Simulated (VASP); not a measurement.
Write the native input for VASP 6.6.1 that does the following.

```yaml
Task: single point
Functional: LDA
Potentials_or_basis: VASP PAW LDA potentials, release 64 (Pb_d, O)
Cutoff: 600 eV
k_mesh: 4 × 4 × 3
Occupations: gaussian, width 0.01 eV
Spin: no spin polarisation
Dipole_correction: no
Further_INCAR_settings: ALGO = Normal; EDIFF = 1e-06; NBANDS = 28
```

The structure of PbO lies in POSCAR:

```
PbO
1.0
    3.9900000000      0.0000000000      0.0000000000
    0.0000000000      3.9900000000      0.0000000000
    0.0000000000      0.0000000000      5.0100000000
Pb O
2 2
Direct
    0.0000000000      0.5000000000      0.2400000000
    0.5000000000      0.0000000000      0.7600000000
    0.0000000000      0.0000000000      0.0000000000
    0.5000000000      0.5000000000      0.0000000000
```

One way to write it, as run:

INCAR

```
SYSTEM = PbO
PREC = Accurate
ENCUT = 600
EDIFF = 1E-6
ISMEAR = 0
SIGMA = 0.01
LREAL = .False.
LASPH = .True.
NELM = 120
ALGO = Normal
ISIF = 2
LWAVE = .False.
LCHARG = .False.
NBANDS = 28
GGA_COMPAT = .False.
```

KPOINTS

```
Automatic mesh
0
Gamma
  4 4 3
  0 0 0
```

Potentials or basis: VASP PAW LDA potentials, release 64 (Pb_d, O).

Run with:

```sh
$ cat potpaw_LDA.64/Pb_d/POTCAR potpaw_LDA.64/O/POTCAR > POTCAR
$ mpirun -np 1 vasp_std > vasp.out
```

It gave:

| Property | Result |
| --- | --- |
| Pressure | -3.4 GPa |
| Largest force | 0.542 eV/Å |
| Band gap on the k mesh | 1.10 eV (least direct gap 2.05 eV) |

Caveat: the cell stands under tension; spin-orbit coupling is left out, which moves the levels of the heavy elements.

Wall time 45 s on 1 thread of Intel Xeon 8259CL (shared host), peak memory 0.17 GiB.
